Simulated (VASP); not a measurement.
## BaTiO3: single point with r2SCAN

The system is BaTiO3.

```
CELL_PARAMETERS angstrom
3.99980 0.00000 0.00000
0.00000 3.99980 0.00000
0.00000 0.00000 4.01800
ATOMIC_POSITIONS crystal
Ba 0.00000 0.00000 0.00000
Ti 0.50000 0.50000 0.49000
O 0.50000 0.50000 0.01900
O 0.50000 0.00000 0.51700
O 0.00000 0.50000 0.51700
```

- Program: VASP 6.6.1
- Task: single point
- Functional: r2SCAN
- Potentials or basis: VASP PAW PBE potentials, release 64 (Ba_sv, Ti_sv, O)
- Cutoff: 660 eV
- k mesh: 4 × 4 × 4
- Occupations: gaussian, width 0.1 eV
- Spin: collinear spin
- Starting moments: [0.0, 1.0, 0.0, 0.0, 0.0] μB
- Dipole correction: no
- Further INCAR settings: ALGO = Normal; EDIFF = 1e-06; NBANDS = 32

- Pressure: 1.0 GPa
- Largest force: 0.337 eV/Å
- Band gap on the k mesh: 2.16 eV (least direct gap 2.45 eV)
- Net moment: 0.00 μB per cell
- Valence electrons inside the program's atomic spheres: Ba 7.99; Ti 10.13; O 5.07

Forces in eV/Å, atoms in the order of the input:
```
Ba   0.000  0.000  0.081
Ti   0.000  0.000 -0.157
O    0.000  0.000  0.337
O    0.000  0.000 -0.130
O    0.000  0.000 -0.130
```

Stress tensor (GPa, compression positive):
```
0.70 0.00 0.00
0.00 0.70 0.00
0.00 0.00 1.68
```

Levels at points of the mesh, in eV from the valence-band top:
Spin up:
| k point | band 16 | band 17 | band 18 | band 19 | band 20 | band 21 | band 22 | band 23 | band 24 | band 25 |
| --- | --- | --- | --- | --- | --- | --- | --- | --- | --- | --- |
| (0.00, 0.00, 0.00) | -1.26 | -1.17 | -0.32 | -0.30 | -0.30 | 2.16 | 2.36 | 2.36 | 4.23 | 4.33 |
| (0.50, 0.00, 0.00) | -1.95 | -1.83 | -1.73 | -0.97 | -0.88 | 2.49 | 3.84 | 3.88 | 4.30 | 6.23 |
| (0.50, 0.50, 0.00) | -2.71 | -1.83 | -0.99 | -0.99 | -0.09 | 3.89 | 3.89 | 4.31 | 5.02 | 8.04 |
| (0.00, 0.00, 0.50) | -1.95 | -1.95 | -1.95 | -0.74 | -0.74 | 2.31 | 3.91 | 3.91 | 4.23 | 6.37 |
| (0.50, 0.00, 0.50) | -2.67 | -1.78 | -0.92 | -0.91 | -0.17 | 3.87 | 3.92 | 4.29 | 5.13 | 8.02 |
| (0.50, 0.50, 0.50) | -2.47 | -2.44 | -0.09 | -0.09 | 0.00 | 4.53 | 4.53 | 4.54 | 7.18 | 7.38 |
Spin down:
```tsv
k point	band 17	band 18	band 19	band 20	band 21	band 22	band 23	band 24
(0.00, 0.00, 0.00)	-1.17	-0.32	-0.30	-0.30	2.16	2.36	2.36	4.23
(0.50, 0.00, 0.00)	-1.83	-1.73	-0.97	-0.88	2.49	3.84	3.88	4.30
(0.50, 0.50, 0.00)	-1.83	-0.99	-0.99	-0.09	3.89	3.89	4.31	5.02
(0.00, 0.00, 0.50)	-1.95	-1.95	-0.74	-0.74	2.31	3.91	3.91	4.23
(0.50, 0.00, 0.50)	-1.78	-0.92	-0.91	-0.17	3.87	3.92	4.29	5.13
(0.50, 0.50, 0.50)	-2.44	-0.09	-0.09	0.00	4.53	4.53	4.54	7.18
```

Wall time 12 min on 1 thread of Oxide Virtual Turin-like Processor, on a shared host, peak memory 0.28 GiB.

Caveat: the PAW data sets were made with another functional, which shifts forces and pressure a little; spin-orbit coupling is left out, which moves the levels of the heavy elements. A k mesh can miss the band edges.
